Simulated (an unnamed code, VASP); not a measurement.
## Sc2SnSe5 in VASP and in the unnamed code

Contents of INCAR:

```
SYSTEM = Sc2SnSe5
PREC = Accurate
ENCUT = 600
EDIFF = 1E-6
ISMEAR = 0
SIGMA = 0.15
LREAL = .FALSE.
LASPH = .TRUE.
NELM = 60
ALGO = Normal
ISIF = 3
LWAVE = .FALSE.
LCHARG = .FALSE.
GGA = PE
IBRION = 2
NSW = 36
EDIFFG = -0.08
```

The input KPOINTS:

```
Automatic mesh
0
G
  2 2 2
  0 0 0
```

POSCAR

```
Sc2SnSe5
1.0
    6.5473634100      0.0000000000      0.0000000000
    0.0000000000      6.5473634100      0.0000000000
    0.0000000000      0.0000000000      5.9106489200
Sc Sn Se
2 1 5
Direct
    0.5000000000      0.0000000000      0.1026127400
    0.0000000000      0.5000000000      0.1026127400
    0.5000000000      0.5000000000      0.0795508100
    0.2641069700      0.0000000000      0.7093045900
    0.7358930300      0.0000000000      0.7093045900
    0.0000000000      0.2641069700      0.7093045900
    0.0000000000      0.7358930300      0.7093045900
    0.5000000000      0.5000000000      0.4899837100
```

Input for the unnamed code:

```yaml
crystal:
  lattice:
    - [6.54736341, 0.0, 0.0]
    - [0.0, 6.54736341, 0.0]
    - [0.0, 0.0, 5.91064892]
  atoms:
    - { symbol: Sc, position: [0.5, 0.0, 0.10261274] }
    - { symbol: Sc, position: [0.0, 0.5, 0.10261274] }
    - { symbol: Sn, position: [0.5, 0.5, 0.07955081] }
    - { symbol: Se, position: [0.26410697, 0.0, 0.70930459] }
    - { symbol: Se, position: [0.73589303, 0.0, 0.70930459] }
    - { symbol: Se, position: [0.0, 0.26410697, 0.70930459] }
    - { symbol: Se, position: [0.0, 0.73589303, 0.70930459] }
    - { symbol: Se, position: [0.5, 0.5, 0.48998371] }
basis:
  ecutwfc: 420
kpoints:
  mp_grid: { grid: [2, 2, 2] }
hamiltonian:
  xc: pbe
scf:
  occupations: { method: gaussian, width: 0.15 }
  lower_state_search: "off"
output:
  forces: true
  stress: true
  eigenvalues: true
relax:
  adjacent_minimum: "off"
  f_tol: 0.08
  max_steps: 16
  cell: { stress_tol: 0.8 }
```

Alike in both runs: task relaxation of cell and atoms; functional PBE; k mesh 2 × 2 × 2; occupations gaussian, width 0.15 eV; no spin polarisation.

|  | VASP | unnamed code |
| --- | --- | --- |
| version | VASP 6.6.1 | unnamed code |
| potentials or method | VASP PAW PBE potentials, release 64 (Sc_sv, Sn_d, Se) | scalar-relativistic, plane waves, PAW |
| plane-wave cutoff (eV) | 600 | 420 |
| valence electrons in the cell | 66 | 116 |

The unnamed code gave:

```
gap on the k mesh at the Fermi level, each at its own relaxed structure (eV)  : none
relaxed volume (Å³/atom)                                                      : 31.25
relaxed length of the cell vector where the two differ most in proportion (Å) : 4.667
```

**Question.** What did VASP give for the same quantities?

**Answer.** gap on the k mesh at the Fermi level, each at its own relaxed structure (eV): none; relaxed volume (Å³/atom): 31.26; relaxed length of the cell vector where the two differ most in proportion (Å): 4.675.

A gap of «none» marks a metal or a gap that the smearing closes. VASP's potentials hold 66 valence electrons a cell and the unnamed code's 116, so a difference there can come from the potentials and not from the codes.

The k mesh is coarse, so the values compare programs but aren't converged.

Cost of the runs:

|  | VASP | unnamed code |
| --- | --- | --- |
| wall time | not given | 54 s |
| run on | 1 core | 1 thread |
| processor | AMD EPYC 9R45 (Zen 5) | Intel Xeon 6975P-C (Granite Rapids) |
| launch command | `mpirun -np 1 vasp_std > vasp.out` | `dft run input.yaml --threads 1 --pin off --max-ram 2560MiB --backend cpu --events-out ev --progress --plain --runs-dir out` |

Each run was timed once on a host shared with other jobs, which can slow it. The unnamed code's time covers its whole relaxation, of 12 steps. The unnamed code was a development build. These times show the scale of the cost.
